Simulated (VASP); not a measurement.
# SmF (Cmmm) in VASP: relaxation of cell and atoms with PBE

Aim: the relaxation of cell and atoms of SmF with PBE.

Everything below comes from runs of VASP 6.6.1. Logs are shortened: lines on timing, memory, paths and dates and some standing lists are left out, and cuts for length are marked.

## Step 1: The cell of the first run

It takes space group Cmmm (No. 65, orthorhombic). Conventional cell: a = 3.107 Å, b = 6.992 Å, c = 3.899 Å, α = 90.00°, β = 90.00°, γ = 90.00°. Within 3.3 Å of Sm (site symmetry mmm) lie 4 F at 2.49 Å and 2 Sm at 3.11 Å. Within 3.3 Å of F (site symmetry mmm) lie 4 Sm at 2.49 Å and 2 F at 3.11 Å.

## Step 2: Relaxation of cell and atoms, PBE

Contents of INCAR:

```
SYSTEM = SmF
  PREC = Accurate
  ENCUT = 600
  EDIFF = 1E-7
  ISMEAR = 0
  SIGMA = 0.1
  LREAL = .False.
  LASPH = .True.
  NELM = 200
  ALGO = Normal
  ISIF = 3
  LWAVE = .False.
  LCHARG = .False.
  GGA = PE
  IBRION = 2
  NSW = 100
  EDIFFG = -0.01
  GGA_COMPAT = .False.
  NELMIN = 4
  LMAXMIX = 6
```

Contents of KPOINTS:

```
Automatic mesh
0
Gamma
  20 20 14
  0 0 0
```

Contents of POSCAR:

```
SmF
1.0
    1.5534782699     -3.4958669736      0.0000000000
    1.5534782699      3.4958669736      0.0000000000
    0.0000000000      0.0000000000      3.8987005250
Sm F
1 1
Direct
    0.0000000000      0.0000000000      0.5000000000
    0.5000000000      0.5000000000      0.0000000000
```

Potentials or basis: VASP PAW PBE potentials, release 64 (Sm_3, F), 4f in core.

Command:

```bash
cat potpaw_PBE.64/Sm_3/POTCAR potpaw_PBE.64/F/POTCAR > POTCAR
mpirun -np 1 vasp_std > vasp.out
```

OUTCAR:

```text
SYSTEM = SmF
   PREC = Accurate
   ENCUT = 600
   EDIFF = 1E-7
   ISMEAR = 0
   LREAL = .False.
   LASPH = .True.
   NELM = 200
   ISIF = 3
   GGA = PE
   IBRION = 2
   NSW = 100
   EDIFFG = -0.01
   NELMIN = 4

 ion  position               nearest neighbor table
   1  0.000  0.000  0.500-   2 2.49   2 2.49   2 2.49   2 2.49
   2  0.500  0.500  0.000-   1 2.49   1 2.49   1 2.49   1 2.49

  LATTYP: Found a base centered orthorhombic cell.
 ALAT       =     3.1069565398
 B/A-ratio  =     2.2503481647
 C/A-ratio  =     1.2548294368

  Lattice vectors:

 A1 = (   1.5534782699,  -3.4958669736,   0.0000000000)
 A2 = (   1.5534782699,   3.4958669736,   0.0000000000)
 A3 = (   0.0000000000,   0.0000000000,   3.8987005250)

Analysis of symmetry for initial positions (statically):
=====================================================================
 Subroutine PRICEL returns:
 Original cell was already a primitive cell.

 Routine SETGRP: Setting up the symmetry group for a
 base centered orthorhombic supercell.

 Subroutine GETGRP returns: Found  8 space group operations
 (whereof  8 operations were pure point group operations)
 out of a pool of  8 trial point group operations.

The static configuration has the point symmetry D_2h.

Analysis of symmetry for dynamics (positions and initial velocities):
=====================================================================
 Subroutine PRICEL returns:
 Original cell was already a primitive cell.

 Routine SETGRP: Setting up the symmetry group for a
 base centered orthorhombic supercell.

 Subroutine GETGRP returns: Found  8 space group operations
 (whereof  8 operations were pure point group operations)
 out of a pool of  8 trial point group operations.

The dynamic configuration has the point symmetry D_2h.

 Subroutine INISYM returns: Found  8 space group operations
 (whereof  8 operations are pure point group operations),
 and found     1 'primitive' translations

----------------------------------------------------------------------------------------

                                     Primitive cell

  volume of cell :      42.3458

  direct lattice vectors                    reciprocal lattice vectors
     1.553478270 -3.495866974  0.000000000     0.321858380 -0.143026037  0.000000000
     1.553478270  3.495866974  0.000000000     0.321858380  0.143026037  0.000000000
     0.000000000  0.000000000  3.898700525     0.000000000  0.000000000  0.256495720
[... 105 lines left out ...]
  volume/ion in A,a.u.               =      21.17       142.88
  Fermi-wavevector in a.u.,A,eV,Ry     =   1.230918  2.326097 20.614981  1.515158
  Thomas-Fermi vector in A             =   2.365748
   LORBIT       =      0    0 simple, 1 ext, 2 COOP (PROOUT), +10 PAW based schemes
   GGA     = PE    functional components
   LHFCALC =     F    Hartree Fock is set to
   AEXX    =    0.0000 exact exchange contribution
   IVDW    =     0    specifies the selected vdW correction
   LEPSILON=     F    determine dielectric tensor
   LRPA    =     F    only Hartree local field effects (RPA)
 conjugate gradient relaxation of ions
 non-spin polarized calculation
 Gauss-broadening in eV      SIGMA  =   0.10
  energy-cutoff  :      600.00
  volume of cell :       42.35
 maximum number of plane-waves:      1448
   NGX = 15   NGY = 15   NGZ = 15

--------------------------------------- Ionic step        1  -------------------------------------------

 number of electron      17.9999998 magnetization

 Free energy of the ion-electron system (eV)
  ---------------------------------------------------
  ext. energy  EPLUGINS =         0.00000000
  ---------------------------------------------------
  free energy    TOTEN  =       -10.94916451 eV

  energy without entropy =      -10.94552722  energy(sigma->0) =      -10.94734587

------------------------ aborting loop because EDIFF is reached ----------------------------------------

  FORCE on cell =-STRESS in cart. coord.  units (eV):
  Direction    XX          YY          ZZ          XY          YZ          ZX
  --------------------------------------------------------------------------------------
  -------------------------------------------------------------------------------------
  Total       -0.1825420      0.0753491      0.2781149     -0.0000000      0.0000000      0.0000000
  in kB       -6.9065877      2.8508777     10.5226431     -0.0000000      0.0000000      0.0000000
  external PRESSURE =       2.1556444 kB  Pullay stress =       0.0000000 kB
[... 131 lines left out ...]
--------------------------------------- Ionic step        5  -------------------------------------------

 number of electron      17.9999999 magnetization

 Free energy of the ion-electron system (eV)
  ---------------------------------------------------
  ext. energy  EPLUGINS =         0.00000000
  ---------------------------------------------------
  free energy    TOTEN  =       -10.95115983 eV

  energy without entropy =      -10.94718463  energy(sigma->0) =      -10.94917223

 E-fermi :   3.8350     XC(G=0):  -9.6094

 val. band max:        3.8281206393   @ k =   0.0000   0.0000   0.3571
 cond. band min:       3.8368768148   @ k =  -0.3000   0.1500   0.1429
 fundamental gap:      0.0087561755
 Fermi energy:         3.8350441611

 k-point     1 :       0.0000    0.0000    0.0000
  band No.  band energies     occupation
      1     -38.1252      2.00000
      2     -22.1986      2.00000
      3     -17.7578      2.00000
      4     -17.1863      2.00000
      5     -16.5669      2.00000
      6      -3.4894      2.00000
      7      -3.2278      2.00000
      8      -3.1399      2.00000
      9       0.8616      2.00000
     10       2.7958      2.00000
     11       5.3088      0.00000
     12       7.1407      0.00000
     13       7.5188      0.00000
[... 354 lines left out ...]
  band No.  band energies     occupation
      1     -37.9805      2.00000
      2     -22.3173      2.00000
      3     -17.5282      2.00000
      4     -17.4687      2.00000
      5     -17.1966      2.00000
      6      -4.3824      2.00000
      7      -4.3592      2.00000
      8      -3.3666      2.00000
      9       2.8707      2.00000
     10       5.6916      0.00000
     11       6.0761      0.00000
     12       6.5414      0.00000
     13       7.9557      0.00000

 [... further k-points ...]

------------------------ aborting loop because EDIFF is reached ----------------------------------------

  FORCE on cell =-STRESS in cart. coord.  units (eV):
  Direction    XX          YY          ZZ          XY          YZ          ZX
  --------------------------------------------------------------------------------------
  -------------------------------------------------------------------------------------
  Total        0.0020098      0.0100393      0.0005218      0.0000000      0.0000000      0.0000000
  in kB        0.0757310      0.3782927      0.0196630      0.0000000      0.0000000      0.0000000
  external PRESSURE =       0.1578956 kB  Pullay stress =       0.0000000 kB
[... 17 lines left out ...]
  FREE ENERGIE OF THE ION-ELECTRON SYSTEM (eV)
  ---------------------------------------------------
  free  energy   TOTEN  =       -10.9511598337 eV

  energy  without entropy=      -10.9471846344  energy(sigma->0) =      -10.94917223

 reached required accuracy - stopping structural energy minimisation
```

Run time: 22 min. Hardware: 1 thread of Intel Xeon 6975P-C (Granite Rapids), shared host; peak memory 0.73 GiB.

What came out:

```
Free energy                           : -10.9512 eV
Relaxed volume                        : 21.26 Å³/atom
Relaxed cell                          : a = 3.830 Å, b = 3.830 Å, c = 3.933 Å, α = 90.00°, β = 90.00°, γ = 132.51°
Space group after relaxing (to 0.1 Å) : Cmmm (No. 65)
Energy gained by relaxing             : 1.0 meV/atom
Ionic steps                           : 5
Pressure after relaxing               : 0.0 GPa
Band gap on the k mesh                : zero (bands 9 and 10 overlap by 1.69 eV)
```

Step by step:
| step | energy change (eV) | largest force (eV/Å) | pressure (GPa) | volume (Å³) |
| --- | --- | --- | --- | --- |
| 1 | 0.0000 | 0.0000 | 0.22 | 42.35 |
| 2 | -0.0018 | 0.0000 | -0.03 | 42.52 |
| 3 | -0.0020 | 0.0000 | -0.11 | 42.58 |
| 4 | -0.0020 | 0.0000 | 0.06 | 42.50 |
| 5 | -0.0020 | 0.0000 | 0.02 | 42.52 |

Final structure:
```yaml
crystal:
  lattice:
    - [1.54219, -3.50535, 0.00000]
    - [1.54219, 3.50535, 0.00000]
    - [0.00000, 0.00000, 3.93265]
  atoms:
    - { symbol: Sm, position: [0.00000, 0.00000, 0.50000] }
    - { symbol: F, position: [0.50000, 0.50000, 0.00000] }
```

Caveat: spin-orbit coupling is left out, which moves the levels of the heavy elements; the 4f electrons are frozen in the core, so they carry no moment and show no levels; the run has no spin polarisation.
